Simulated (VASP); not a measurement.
# Al3FeCo2 (P-3m1) in VASP: a series of runs, part 2 of 2

VASP 6.6.1. The steps go on from the part before.

## Step 3: Single point, PBE

This run uses another cell than the first one, of 11.64 Å³/atom.

INCAR

```
ALGO     = Fast           # electronic algorithm
EDIFF    = 1E-7           # SCF threshold, eV
ENCUT    = 520            # plane-wave cutoff, eV
GGA      = PE             # functional
ISIF     = 2              # what is computed and relaxed
ISMEAR   = 0              # smearing method
LASPH    = T              # aspherical terms in the spheres
LCHARG   = F              # write CHGCAR
LREAL    = F              # projectors in reciprocal space
LWAVE    = F              # write WAVECAR
NBANDS   = 26             # bands
NELM     = 80             # most SCF steps
PREC     = Accurate       # precision mode
SIGMA    = 0.1            # smearing width, eV
```

KPOINTS

```
k-points
0
Gamma
  12 12 8
```

POSCAR

```
Al3FeCo2
1.0
    4.0391057820      0.0000000000      0.0000000000
   -2.0195528910      3.4979682157      0.0000000000
    0.0000000000      0.0000000000      4.9439719602
Al Fe Co
3 1 2
Direct
    0.0000000000      0.0000000000      0.0000000000
    0.6666666667      0.3333333333      0.3343567781
    0.3333333333      0.6666666667      0.6656432219
    0.0000000000      0.0000000000      0.5000000000
    0.3333333333      0.6666666667      0.1654328475
    0.6666666667      0.3333333333      0.8345671525
```

Potentials or basis: VASP PAW PBE potentials, release 64 (Al, Fe, Co).

Launch:

```sh
$ cat potpaw_PBE.64/Al/POTCAR potpaw_PBE.64/Fe/POTCAR potpaw_PBE.64/Co/POTCAR > POTCAR
$ mpirun -np 1 vasp_std > vasp.out
```

OUTCAR:

```text
EDIFF = 1E-7
   ENCUT = 520
   GGA = PE
   ISIF = 2
   ISMEAR = 0
   LASPH = T
   LREAL = F
   NELM = 80
   PREC = Accurate

 ion  position               nearest neighbor table
   1  0.000  0.000  0.000-   5 2.47   6 2.47   5 2.47   6 2.47   6 2.47   5 2.47   4 2.47   4 2.47
                             2 2.86   3 2.86   3 2.86   2 2.86   3 2.86   2 2.86
   2  0.667  0.333  0.334-   6 2.47   4 2.47   4 2.47   4 2.47   6 2.47   5 2.48   5 2.48   5 2.48
                             3 2.85   3 2.85   3 2.85   1 2.86   1 2.86   1 2.86
   3  0.333  0.667  0.666-   5 2.47   4 2.47   4 2.47   4 2.47   5 2.47   6 2.48   6 2.48   6 2.48
                             2 2.85   2 2.85   2 2.85   1 2.86   1 2.86   1 2.86
   4  0.000  0.000  0.500-   2 2.47   3 2.47   3 2.47   2 2.47   2 2.47   3 2.47   1 2.47   1 2.47
                             6 2.86   5 2.86   6 2.86   5 2.86   6 2.86   5 2.86
   5  0.333  0.667  0.165-   3 2.47   1 2.47   1 2.47   1 2.47   3 2.47   2 2.48   2 2.48   2 2.48
                             6 2.85   6 2.85   6 2.85   4 2.86   4 2.86   4 2.86
   6  0.667  0.333  0.835-   2 2.47   1 2.47   1 2.47   1 2.47   2 2.47   3 2.48   3 2.48   3 2.48
                             5 2.85   5 2.85   5 2.85   4 2.86   4 2.86   4 2.86

  LATTYP: Found a hexagonal cell.
 ALAT       =     4.0391057820
 C/A-ratio  =     1.2240263630

  Lattice vectors:

 A1 = (   4.0391057820,   0.0000000000,   0.0000000000)
 A2 = (  -2.0195528910,   3.4979682157,   0.0000000000)
 A3 = (   0.0000000000,   0.0000000000,   4.9439719602)

Analysis of symmetry for initial positions (statically):
=====================================================================
 Subroutine PRICEL returns:
 Original cell was already a primitive cell.

 Routine SETGRP: Setting up the symmetry group for a
 hexagonal supercell.

 Subroutine GETGRP returns: Found 12 space group operations
 (whereof 12 operations were pure point group operations)
 out of a pool of 24 trial point group operations.

The static configuration has the point symmetry D_3d.

Analysis of symmetry for dynamics (positions and initial velocities):
=====================================================================
 Subroutine PRICEL returns:
 Original cell was already a primitive cell.

 Routine SETGRP: Setting up the symmetry group for a
 hexagonal supercell.

 Subroutine GETGRP returns: Found 12 space group operations
 (whereof 12 operations were pure point group operations)
 out of a pool of 24 trial point group operations.

The dynamic configuration has the point symmetry D_3d.

 Subroutine INISYM returns: Found 12 space group operations
 (whereof 12 operations are pure point group operations),
 and found     1 'primitive' translations

----------------------------------------------------------------------------------------

                                     Primitive cell

  volume of cell :      69.8517

  direct lattice vectors                    reciprocal lattice vectors
     4.039105782  0.000000000  0.000000000     0.247579552  0.142940121  0.000000000
    -2.019552891  3.497968216  0.000000000     0.000000000  0.285880242  0.000000000
     0.000000000  0.000000000  4.943971960     0.000000000  0.000000000  0.202266519

  length of vectors
     4.039105782  4.039105782  4.943971960     0.285880242  0.285880242  0.202266519

  position of ions in fractional coordinates (direct lattice)
     0.000000000  0.000000000  0.000000000
     0.666666667  0.333333333  0.334356778
[... 64 lines left out ...]
  0.166667 -0.000000  0.125000      6.000000
  0.000000  0.166667  0.125000      6.000000
 [... further k-points ...]
   k-points           NKPTS =    131   k-points in BZ     NKDIM =    131   number of bands    NBANDS=     26
   number of dos      NEDOS =    301   number of ions     NIONS =      6
   total plane-waves  NPLWV =  36000
   dimension x,y,z NGX =    30 NGY =   30 NGZ =   40
   dimension x,y,z NGXF=    60 NGYF=   60 NGZF=   80
   ions per type =               3   1   2
   NGX,Y,Z   is equivalent  to a cutoff of  12.35, 12.35, 13.45 a.u.
   NGXF,Y,Z  is equivalent  to a cutoff of  24.70, 24.70, 26.90 a.u.
 SYSTEM =  unknown system
   PREC   = accura    normal or accurate (medium, high low for compatibility)
   ISTART =      0    job   : 0-new  1-cont  2-samecut
   ICHARG =      2    charge: 1-file 2-atom 10-const
   ISPIN  =      1    spin polarized calculation?
   LNONCOLLINEAR =      F non collinear calculations
   LSORBIT =      F    spin-orbit coupling
   LASPH  =      T    aspherical Exc in radial PAW
   ENCUT  =  520.0 eV  38.22 Ry    6.18 a.u.   7.51  7.51  9.19*2*pi/ulx,y,z
   NELM   =     80;   NELMIN=  2; NELMDL= -5     # of ELM steps
   EDIFF  = 0.1E-06   stopping-criterion for ELM
   LREAL  =      F    real-space projection
   EDIFFG = 0.1E-05   stopping-criterion for IOM
   NSW    =      0    number of steps for IOM
   IBRION =     -1    ionic relax: 0-MD 1-quasi-New 2-CG
   NFREE  =      0    steps in history (QN), initial steepest desc. (CG)
   ISIF   =      2    stress and relaxation
   ISYM   =      2    0-nonsym 1-usesym 2-fastsym
   POTIM  = 0.5000    time-step for ionic-motion
   TEBEG  =    0.0;   TEEND  =   0.0 temperature during run
   PSTRESS=    0.0 pullay stress
   NELECT =      35.0000    total number of electrons
   NUPDOWN=      -1.0000    fix difference up-down
   EMIN   =  10.00;   EMAX   =-10.00  energy-range for DOS
   EFERMI =   0.00;   METHOD = LEGACY
   ISMEAR =     0;   SIGMA  =   0.10  broadening in eV -4-tet -1-fermi 0-gaus
   EFERMI_NEDOS =   21; number of points for ismear=-14 and -15
   IALGO  =     68    algorithm
   IMIX   =      4    mixing-type and parameters
     AMIX     =   0.40;   BMIX     =  1.00
     AMIX_MAG =   1.60;   BMIX_MAG =  1.00
  volume/ion in A,a.u.               =      11.64        78.56
  Fermi-wavevector in a.u.,A,eV,Ry     =   1.300285  2.457182 23.003922  1.690741
  Thomas-Fermi vector in A             =   2.431494
   LORBIT       =      0    0 simple, 1 ext, 2 COOP (PROOUT), +10 PAW based schemes
   GGA     = PE    functional components
   LHFCALC =     F    Hartree Fock is set to
   AEXX    =    0.0000 exact exchange contribution
   IVDW    =     0    specifies the selected vdW correction
   LEPSILON=     F    determine dielectric tensor
   LRPA    =     F    only Hartree local field effects (RPA)
 non-spin polarized calculation
 RMM-DIIS sequential band-by-band and
 Gauss-broadening in eV      SIGMA  =   0.10
  energy-cutoff  :      520.00
  volume of cell :       69.85
 maximum number of plane-waves:      1914
   NGX = 15   NGY = 15   NGZ = 19

 number of electron      35.0000001 magnetization

 Free energy of the ion-electron system (eV)
  ---------------------------------------------------
  ext. energy  EPLUGINS =         0.00000000
  ---------------------------------------------------
  free energy    TOTEN  =       -36.72885136 eV

  energy without entropy =      -36.71677492  energy(sigma->0) =      -36.72281314

 E-fermi :   9.4676     XC(G=0): -12.2362

 val. band max:        9.4656210912   @ k =   0.1667   0.1667   0.2500
 cond. band min:       9.4697317768   @ k =   0.2500   0.2500   0.5000
 fundamental gap:      0.0041106856
 Fermi energy:         9.4675773587

 k-point     1 :       0.0000    0.0000    0.0000
  band No.  band energies     occupation
      1      -1.1254      2.00000
      2       4.1609      2.00000
      3       4.1704      2.00000
      4       6.5536      2.00000
      5       6.5536      2.00000
      6       6.6876      2.00000
[... 685 lines left out ...]
     25      14.8876      0.00000
     26      15.6876      0.00000

 [... further k-points ...]

------------------------ aborting loop because EDIFF is reached ----------------------------------------

  FORCE on cell =-STRESS in cart. coord.  units (eV):
  Direction    XX          YY          ZZ          XY          YZ          ZX
  --------------------------------------------------------------------------------------
  -------------------------------------------------------------------------------------
  Total       -0.0336968     -0.0336968     -0.0353033      0.0000000      0.0000000      0.0000000
  in kB       -0.7728972     -0.7728972     -0.8097461      0.0000000      0.0000000      0.0000000
  external PRESSURE =      -0.7851801 kB  Pullay stress =       0.0000000 kB

 VOLUME and BASIS-vectors are now :
 -----------------------------------------------------------------------------
  energy-cutoff  :      520.00
  volume of cell :       69.85
      direct lattice vectors                 reciprocal lattice vectors
     4.039105782  0.000000000  0.000000000     0.247579552  0.142940121  0.000000000
    -2.019552891  3.497968216  0.000000000     0.000000000  0.285880242  0.000000000
     0.000000000  0.000000000  4.943971960     0.000000000  0.000000000  0.202266519

 POSITION                                       TOTAL-FORCE (eV/Angst)
 -----------------------------------------------------------------------------------
      0.00000      0.00000      0.00000         0.000000      0.000000      0.000000
      2.01955      1.16599      1.65305         0.000000      0.000000      0.000771
     -0.00000      2.33198      3.29092         0.000000      0.000000     -0.000771
      0.00000      0.00000      2.47199         0.000000      0.000000      0.000000
     -0.00000      2.33198      0.81790         0.000000      0.000000     -0.002014
      2.01955      1.16599      4.12608         0.000000      0.000000      0.002014
 -----------------------------------------------------------------------------------
    total drift:                               -0.000000      0.000000     -0.000000

  FREE ENERGIE OF THE ION-ELECTRON SYSTEM (eV)
  ---------------------------------------------------
  free  energy   TOTEN  =       -36.7288513575 eV

  energy  without entropy=      -36.7167749247  energy(sigma->0) =      -36.72281314
```

Run time: 8.7 min. Hardware: 1 thread of Intel Xeon 8259CL, shared host; peak memory 0.37 GiB.

What came out:

```
Free energy            : -36.7289 eV
Pressure               : -0.1 GPa
Band gap on the k mesh : zero (an odd number of electrons rules out a gap without spin polarisation)
```

Forces in eV/Å, atoms in the order of the input:
```
Al   0.000  0.000  0.000
Al   0.000  0.000  0.001
Al   0.000  0.000 -0.001
Fe   0.000  0.000  0.000
Co   0.000  0.000 -0.002
Co   0.000  0.000  0.002
```

Levels at points of the mesh, in eV from the Fermi level:
```tsv
k point	band 15	band 16	band 17	band 18	band 19	band 20	band 21	band 22
(0.00, 0.00, 0.00)	-0.55	-0.22	-0.22	-0.17	3.12	3.12	3.35	3.35
(0.50, 0.00, 0.00)	-0.87	-0.81	-0.64	-0.48	0.41	1.51	1.88	3.08
(0.00, 0.00, 0.50)	-0.57	0.43	0.43	2.86	2.86	2.87	4.09	4.09
(0.50, 0.00, 0.50)	-0.95	-0.66	-0.50	-0.12	0.83	1.63	1.97	3.60
```

Caveat: the run has no spin polarisation. Spin polarisation is off, so any magnetic state and its effect on volume and gap are missing.

## Step 4: Single point, PBE (11.99 Å³/atom)

This run uses another cell than the first one, of 11.99 Å³/atom.

INCAR

```
SYSTEM = Al3FeCo2
  PREC = Accurate
  ENCUT = 520
  EDIFF = 1E-6
  ISMEAR = 0
  SIGMA = 0.1
  LREAL = .FALSE.
  LASPH = .TRUE.
  NELM = 60
  ALGO = Fast
  ISIF = 2
  LWAVE = .FALSE.
  LCHARG = .TRUE.
  GGA = PE
  LELF = .TRUE.
  LVHAR = .TRUE.
  NBANDS = 26
```

KPOINTS

```
Automatic mesh
0
G
  12 12 8
  0 0 0
```

POSCAR: that of step 3 with these lines changed.

```diff
@@ -2,5 +2,5 @@
 1.0
-    4.0391057820      0.0000000000      0.0000000000
-   -2.0195528910      3.4979682157      0.0000000000
-    0.0000000000      0.0000000000      4.9439719602
+    4.0790995293      0.0000000000      0.0000000000
+   -2.0395497646      3.5326038169      0.0000000000
+    0.0000000000      0.0000000000      4.9929253613
 Al Fe Co
```

Launch:

```sh
$ cat potpaw_PBE.64/Al/POTCAR potpaw_PBE.64/Fe/POTCAR potpaw_PBE.64/Co/POTCAR > POTCAR
$ mpirun -np 1 vasp_std > vasp.out
```

It took 7.5 min on 1 thread of Intel Xeon 8259CL, shared host; peak memory 0.37 GiB.

It converged, with:

| Item | Value |
| --- | --- |
| Free energy | -36.6946 eV |
| Pressure | -5.1 GPa |
| Largest force | 0.005 eV/Å |
| Band gap on the k mesh | zero (an odd number of electrons rules out a gap without spin polarisation) |

Forces in eV/Å, atoms in the order of the input:
```
Al   0.000  0.000  0.000
Al   0.000  0.000  0.003
Al   0.000  0.000 -0.003
Fe   0.000  0.000  0.000
Co   0.000  0.000  0.005
Co   0.000  0.000 -0.005
```

Levels at points of the mesh, in eV from the Fermi level:
```tsv
k point	band 15	band 16	band 17	band 18	band 19	band 20	band 21	band 22
(0.00, 0.00, 0.00)	-0.52	-0.21	-0.21	-0.17	3.03	3.03	3.25	3.25
(0.50, 0.00, 0.00)	-0.84	-0.78	-0.62	-0.46	0.39	1.44	1.80	2.96
(0.00, 0.00, 0.50)	-0.55	0.40	0.40	2.84	2.84	2.85	3.97	3.97
(0.50, 0.00, 0.50)	-0.91	-0.64	-0.48	-0.13	0.78	1.57	1.90	3.46
```

Caveat: the cell stands under tension; the run has no spin polarisation.

## Step 5: Single point, PBE (12.34 Å³/atom)

This run uses another cell than the first one, of 12.34 Å³/atom.

INCAR

```
  ALGO = Fast
  EDIFF = 1E-6
  ENCUT = 520
  GGA = PE
  ISIF = 2
  ISMEAR = 0
  LASPH = True
  LCHARG = False
  LREAL = False
  LWAVE = False
  NBANDS = 26
  NELM = 80
  PREC = Accurate
  SIGMA = 0.1
```

KPOINTS

```
k-points
0
Gamma
  12 12 8
```

POSCAR

```
Al3FeCo2
1.0
    4.1183477020      0.0000000000      0.0000000000
   -2.0591738510      3.5665937316      0.0000000000
    0.0000000000      0.0000000000      5.0408792945
Al Fe Co
3 1 2
Direct
    0.0000000000      0.0000000000      0.0000000000
    0.6666666667      0.3333333333      0.3343567140
    0.3333333333      0.6666666667      0.6656432860
    0.0000000000      0.0000000000      0.5000000000
    0.3333333333      0.6666666667      0.1655704377
    0.6666666667      0.3333333333      0.8344295623
```

Launch:

```sh
$ cat potpaw_PBE.64/Al/POTCAR potpaw_PBE.64/Fe/POTCAR potpaw_PBE.64/Co/POTCAR > POTCAR
$ mpirun -np 1 vasp_std > vasp.out
```

Run time: 6.7 min. Hardware: 1 thread of Intel Xeon 8259CL, shared host; peak memory 0.39 GiB.

It converged, with:

```yaml
Free_energy: -36.6000 eV
Pressure: -9.4 GPa
Largest_force: 0.004 eV/Å
Band_gap_on_the_k_mesh: zero (an odd number of electrons rules out a gap without spin polarisation)
```

Forces on the atoms (eV/Å):
```
Al   0.000  0.000  0.000
Al   0.000  0.000  0.004
Al   0.000  0.000 -0.004
Fe   0.000  0.000  0.000
Co   0.000  0.000  0.003
Co   0.000  0.000 -0.003
```

Levels at points of the mesh, in eV from the Fermi level:
```tsv
k point	band 14	band 15	band 16	band 17	band 18	band 19	band 20	band 21	band 22	band 23
(0.00, 0.00, 0.00)	-0.50	-0.50	-0.21	-0.21	-0.16	2.94	2.94	3.16	3.16	4.58
(0.50, 0.00, 0.00)	-1.03	-0.81	-0.75	-0.60	-0.45	0.37	1.37	1.73	2.85	3.67
(0.00, 0.00, 0.50)	-0.53	-0.53	0.38	0.38	2.81	2.81	2.82	3.87	3.87	3.89
(0.50, 0.00, 0.50)	-0.97	-0.88	-0.62	-0.46	-0.13	0.74	1.51	1.83	3.32	3.72
```

Caveat: the cell stands under tension; the run has no spin polarisation. Spin polarisation is off, so any magnetic state and its effect on volume and gap are missing.

## Step 6: The runs side by side

| cell | further INCAR settings | gap on the mesh (eV) | pressure (GPa) |
| --- | --- | --- | --- |
| a = 3.998, b = 3.998, c = 4.894 Å, angles 90.0, 90.0, 120.0°, 6 atoms | ALGO = Fast; EDIFF = 1e-06; NBANDS = 26 | none | 5.8 |
| a = 4.039, b = 4.039, c = 4.944 Å, angles 90.0, 90.0, 120.0°, 6 atoms | ALGO = Fast; EDIFF = 1e-07; NBANDS = 26 | none | -0.1 |
| a = 4.079, b = 4.079, c = 4.993 Å, angles 90.0, 90.0, 120.0°, 6 atoms | ALGO = Fast; EDIFF = 1e-06; NBANDS = 26 | none | -5.1 |
| a = 4.118, b = 4.118, c = 5.041 Å, angles 90.0, 90.0, 120.0°, 6 atoms | ALGO = Fast; EDIFF = 1e-06; NBANDS = 26 | none | -9.4 |

Alike in all rows: task single point; level PBE; potentials or basis VASP PAW PBE potentials, release 64 (Al, Fe, Co); no spin polarisation; k mesh 12 × 12 × 8; cutoff (eV) 520; smearing gaussian 0.1 eV.

Caveats: the run has no spin polarisation; the cell stands under tension (at least some runs); the cell stands under pressure (at least some runs).

Absolute energies hang on the potentials; compare differences alone.
